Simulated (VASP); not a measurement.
Crystal: HfIn4SiO6.

```
Hf In Si O
1.0
     5.27743    0.00000    0.00000
    -2.63872    4.57039    0.00000
     0.00000    0.00000   10.55905
Hf In Si O
1 4 1 6
Cartesian
  2.6387 1.5234 0.0000
  0.0000 0.0000 3.2148
  0.0000 0.0000 7.3442
  0.0000 3.0469 8.3331
  0.0000 3.0469 2.2260
  0.0000 0.0000 0.0000
  3.2747 3.2219 9.5002
  1.4858 0.1234 1.0589
  0.8498 1.2250 9.5002
  2.0027 3.2219 1.0589
  3.7916 0.1234 9.5002
  4.4277 1.2250 1.0589
```

Base run:

- Program: VASP 6.6.1
- Functional: PBEsol
- Potentials or basis: VASP PAW PBE potentials, release 64 (Hf_pv, In_d, Si, O)
- Cutoff: 520 eV
- k mesh: 6 × 6 × 3
- Occupations: fermi-dirac, width 0.05 eV
- Spin: no spin polarisation

Its results: band gap on the k mesh 0.05 eV (least direct gap 1.64 eV); pressure -3.3 GPa; largest force 0.299 eV/Å.

Problem. The run is repeated on the same cell with these changes: functional from PBEsol to PBE; further incar settings from ALGO = Normal; EDIFF = 1e-06; NBANDS = 63 to ALGO = Normal; EDIFF = 1e-08; NBANDS = 63. What comes out?

Solution. Band gap on the k mesh 0.06 eV (least direct gap 1.67 eV); pressure -0.4 GPa; largest force 0.148 eV/Å.

Caveats: semilocal functionals underestimate gaps, and a narrow one can read as zero; spin-orbit coupling is left out, which moves the levels of the heavy elements; the cell stands under tension (at least some runs); the PAW data sets were made with another functional, which shifts forces and pressure a little (at least some runs); the smearing spreads over this small gap (at least some runs).

A k mesh can miss the band edges.

Of two timed runs behind this (inputs of 12 atoms), the shorter needed 7.4 min of wall time and the longer 18 min, on one MPI rank of AMD EPYC 9R45 (Zen 5) or Intel Xeon 8481C. Among them: PBEsol single point, 7.4 min. Launch command: `mpirun -np 1 vasp_std > vasp.out`. The hosts were shared, so the times are rough.
